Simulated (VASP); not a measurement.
Here is a VASP 6.6.1 calculation.

The input INCAR:

```
  ALGO = Normal
  EDIFF = 1E-6
  ENCUT = 600
  GGA = PS
  GGA_COMPAT = False
  ISIF = 2
  ISMEAR = 0
  LASPH = True
  LCHARG = False
  LREAL = False
  LWAVE = False
  NBANDS = 28
  NELM = 120
  PREC = Accurate
  SIGMA = 0.01
```

The input KPOINTS:

```
k-points
0
Gamma
  8 8 8
```

Contents of POSCAR:

```
BaTiO3
1.0
    3.9432238758      0.0000000000      0.0000000000
    0.0000000000      3.9432238758      0.0000000000
    0.0000000000      0.0000000000      3.9432238758
Ba Ti O
1 1 3
Direct
    0.5000000000      0.5000000000      0.5000000000
    0.0000000000      0.0000000000      0.0000000000
    0.5000000000      0.0000000000      0.0000000000
    0.0000000000      0.5000000000      0.0000000000
    0.0000000000      0.0000000000      0.5000000000
```

Potentials or basis: VASP PAW PBE potentials, release 64 (Ba_sv, Ti_sv, O).

Run with:

```sh
$ cat potpaw_PBE.64/Ba_sv/POTCAR potpaw_PBE.64/Ti_sv/POTCAR potpaw_PBE.64/O/POTCAR > POTCAR
$ mpirun -np 1 vasp_std > vasp.out
```

(1) Estimate the band gap on the k mesh.

(2) Predict the pressure.

## Answers

(1) 1.78 eV (least direct gap 1.88 eV).

(2) 5.8 GPa.

Caveat: the cell stands under pressure; the PAW data sets were made with another functional, which shifts forces and pressure a little; spin-orbit coupling is left out, which moves the levels of the heavy elements.

Time and hardware: the PBEsol single point behind this (5 atoms in its input) took 1.8 min (wall time) on one MPI rank of Intel Xeon 8259CL. The host was shared with other jobs, which can slow a run.
